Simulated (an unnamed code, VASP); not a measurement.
## Two plane-wave programs on C

Contents of POSCAR:

```
C
1.0
    2.4559134450      0.0000000000      0.0000000000
   -1.2279567225      2.1268834329      0.0000000000
    0.0000000000      0.0000000000      7.0106290262
C
4
Direct
    1.0000000000      1.0000000000      0.2500000000
    0.0000000000      0.0000000000      0.7500000000
    0.3333333333      0.6666666667      0.2500000000
    0.6666666667      0.3333333333      0.7500000000
```

The input INCAR.step1:

```
ALGO = Normal ; EDIFF = 1E-4
ENCUT = 520 ; GGA = PE
ISMEAR = 1 ; LASPH = T
LCHARG = F ; LREAL = F
LWAVE = T ; NBANDS = 16
NELM = 80 ; PREC = Accurate
SIGMA = 0.1
```

Contents of INCAR.step2:

```
ALGO = Normal ; EDIFF = 1E-6
ENCUT = 520 ; ISIF = 2
ISMEAR = 1 ; ISTART = 1
LASPH = T ; LCHARG = T
LELF = T ; LMIXTAU = T
LREAL = F ; LVHAR = T
LWAVE = F ; METAGGA = R2SCAN
NBANDS = 16 ; NELM = 80
PREC = Accurate ; SIGMA = 0.1
```

Contents of KPOINTS:

```
k-points
0
Gamma
  15 15 5
```

Input for the unnamed code:

```yaml
crystal:
  lattice:
    - [2.455913445, 0.0, 0.0]
    - [-1.2279567225, 2.1268834329, 0.0]
    - [0.0, 0.0, 7.0106290262]
  atoms:
    - { symbol: C, position: [1.0, 1.0, 0.25] }
    - { symbol: C, position: [0.0, 0.0, 0.75] }
    - { symbol: C, position: [0.3333333333, 0.6666666667, 0.25] }
    - { symbol: C, position: [0.6666666667, 0.3333333333, 0.75] }
hamiltonian:
  xc: r2scan
  pseudopotentials:
    kind: paw
    paw:
      C: "pseudopotentials/C.paw"
basis:
  ecutwfc: 500
  fft_grid_basis: typed
kpoints:
  mp_grid: { grid: [15, 15, 5], shift: [0, 0, 0] }
magnetization:
  spin_polarized: false
scf:
  occupations: { method: methfessel_paxton, width: 0.1 }
  lower_state_search: "off"
output:
  stress: true
```

Alike in both runs: task single point; functional r2SCAN; k mesh 15 × 15 × 5; occupations methfessel-paxton of order 1, width 0.1 eV; no spin polarisation.

```csv
,VASP,unnamed code
version,VASP 6.6.1,unnamed code
potentials or method,"VASP PAW PBE potentials, release 64 (C)","plane waves (500 eV) with PAW, scalar-relativistic"
plane-wave cutoff (eV),520,500
valence electrons in the cell,16,16
```

```tsv
	VASP	unnamed code	unnamed code less VASP
pressure (GPa)	0.7	0.0	-0.65
traceless stress, the component that is largest in VASP (GPa)	-0.69	0.07	+0.756
```

VASP's potentials were made for PBE, not for r2SCAN.

How long it took:

- unnamed code: 2.1 s of wall time on 2 threads of an Intel Xeon Platinum 8375C (Ice Lake), started by `dft run input.yaml --threads 2 --pin off --max-ram 5120MiB --backend cpu --events-out ev --progress --plain --runs-dir out`.

Each run was timed once on a shared host, so it is rough. A run may also have computed things that aren't shown. The unnamed code was a development build.
